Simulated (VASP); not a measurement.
BeZn3Te4, 8 atoms in the cell. The typed cell holds 8 atoms: a = 6.064 Å, b = 6.063 Å, c = 6.063 Å, α = 90.01°, β = 89.99°, γ = 90.00°. 

- Program: VASP 6.6.1
- Task: single point
- Functional: PBE
- Potentials or basis: VASP PAW PBE potentials, release 64 (Be, Zn, Te)
- Cutoff: 520 eV
- k mesh: 2 × 2 × 2
- Occupations: gaussian, width 0.1 eV
- Spin: no spin polarisation
- Dipole correction: no
- Further INCAR settings: ALGO = Normal; EDIFF = 1e-06; NBANDS = 41

Potentials or basis: VASP PAW PBE potentials, release 64 (Be, Zn, Te).

Run with:

```sh
$ cat potpaw_PBE.64/Be/POTCAR potpaw_PBE.64/Zn/POTCAR potpaw_PBE.64/Te/POTCAR > POTCAR
$ mpirun -np 1 vasp_std > vasp.out
```

Hardware: 1 thread of AMD EPYC 7R13 Processor (Zen 3) (shared host).

Question: How long does it take, and how much memory?

Answer: It took 68 s on 1 thread of AMD EPYC 7R13 Processor (Zen 3), on a shared host, peak memory 0.31 GiB. Counts: scf iterations 15, k points 8.
